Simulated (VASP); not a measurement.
Re:

```
Re
1.0
     2.76534    0.00000    0.00000
    -1.38267    2.39485    0.00000
     0.00000    0.00000    4.47358
Re
2
Direct
  0.33333 0.66667 0.25000
  0.66667 0.33333 0.75000
```

Program: VASP 6.6.1. Alike in all runs: task single point; potentials or basis VASP PAW PBE potentials, release 64 (Re); no spin polarisation; cell as given; k mesh 9 × 9 × 6; cutoff (eV) 600.

Question: Order these runs on this cell by their pressure, lowest first.
A. level PBEsol; smearing gaussian 0.1 eV
B. level revPBE; smearing gaussian 0.1 eV
C. level PBEsol+D3(BJ); smearing fermi-dirac 0.136057 eV
D. level PBE; smearing methfessel-paxton 0.1 eV

Answer: C (-13.7 GPa), A (-6.6 GPa), D (3.1 GPa), B (5.8 GPa).

Caveats: the PAW data sets were made with another functional, which shifts forces and pressure a little (at least some runs); the cell stands under pressure (at least some runs); the cell stands under tension (at least some runs).

Wall times with 2 atoms in the input: PBE single point, 11 s; revPBE single point, 11 s; PBEsol single point, 11 s; PBEsol+D3(BJ) single point, 12 s. They ran on one MPI rank of AMD EPYC 9R45 (Zen 5). This isn't a like-for-like benchmark. The hosts were shared, so the times are rough.
